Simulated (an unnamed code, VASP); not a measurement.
# One calculation of InP, two programs

Contents of INCAR:

```
SYSTEM = InP
  ALGO = Normal
  EDIFF = 1E-6
  EDIFFG = -0.01
  ENCUT = 600
  GGA = RP
  IBRION = 2
  ISIF = 3
  ISMEAR = -1
  IVDW = 12
  LASPH = .True.
  LCHARG = .False.
  LREAL = .False.
  LWAVE = .False.
  NELM = 100
  NSW = 60
  PREC = Accurate
  SIGMA = 0.05
```

The input KPOINTS:

```
k-points
0
Gamma
  8 8 8
  0 0 0
```

The input POSCAR:

```
InP
1.0
    0.0000000000      2.7688340000      2.7688340000
    2.7688340000      0.0000000000      2.7688340000
    2.7688340000      2.7688340000      0.0000000000
In P
1 1
Direct
    0.0000000000      0.0000000000      0.0000000000
    0.5000000000      0.5000000000      0.5000000000
```

input.yaml

```yaml
crystal:
  lattice:
    - [0.0, 2.768834, 2.768834]
    - [2.768834, 0.0, 2.768834]
    - [2.768834, 2.768834, 0.0]
  atoms:
    - { symbol: In, position: [0.0, 0.0, 0.0] }
    - { symbol: P, position: [0.5, 0.5, 0.5] }
hamiltonian:
  xc: rpbe
  pseudopotentials: { kind: paw }
  dispersion: d3bj
kpoints:
  mp_grid: { grid: [8, 8, 8] }
scf:
  occupations: { method: fermi_dirac, width: 0.05 }
output:
  forces: true
  stress: true
  eigenvalues: true
relax:
  f_tol: 0.01
  max_steps: 40
  cell: { stress_tol: 0.05 }
```

Alike in both runs: task relaxation of cell and atoms; functional RPBE; dispersion D3(BJ); k mesh 8 × 8 × 8; occupations fermi-dirac, width 0.05 eV; no spin polarisation.

|  | VASP | unnamed code |
| --- | --- | --- |
| version | VASP 6.6.1 | unnamed code |
| potentials or method | VASP PAW PBE potentials, release 64 (In_d, P) | unnamed-code PAW |
| plane-wave cutoff (eV) | 600 | 420 |
| valence electrons in the cell | 18 | 18 |

The unnamed code gave:

* gap on the k mesh at the Fermi level, each at its own relaxed structure (eV): none
* relaxed volume (Å³/atom): 17.47
* relaxed cell length with the largest relative difference (Å): 3.669

Problem. What did VASP give for the same quantities?

Solution. gap on the k mesh at the Fermi level, each at its own relaxed structure (eV): none; relaxed volume (Å³/atom): 17.44; relaxed cell length with the largest relative difference (Å): 3.668.

VASP's potentials were made for PBE, not for RPBE. A gap of «none» marks a metal or a gap that the smearing closes.

Noted on VASP's run: the volume moved by over 15 %. Noted on the unnamed code's run: the volume moved by over 15 %; the plane-wave basis is chosen anew once the cell has moved, so the energies of steps on either side of that aren't comparable.

How long it took:

|  | VASP | unnamed code |
| --- | --- | --- |
| wall time | not given | 3.5 s |
| run on | 1 core | 2 threads |
| processor | Intel Xeon 6975P-C (Granite Rapids) | Arm Neoverse V2 |
| launch command | `mpirun -np 1 vasp_std > vasp.out` | `dft run input.yaml --threads 2 --pin off --max-ram 5632MiB --backend cpu --events-out ev --progress --plain --runs-dir out` |

Each run was timed once on a shared host, so it is rough. The unnamed code's time covers its whole relaxation, of 6 steps. The unnamed code was a development build.
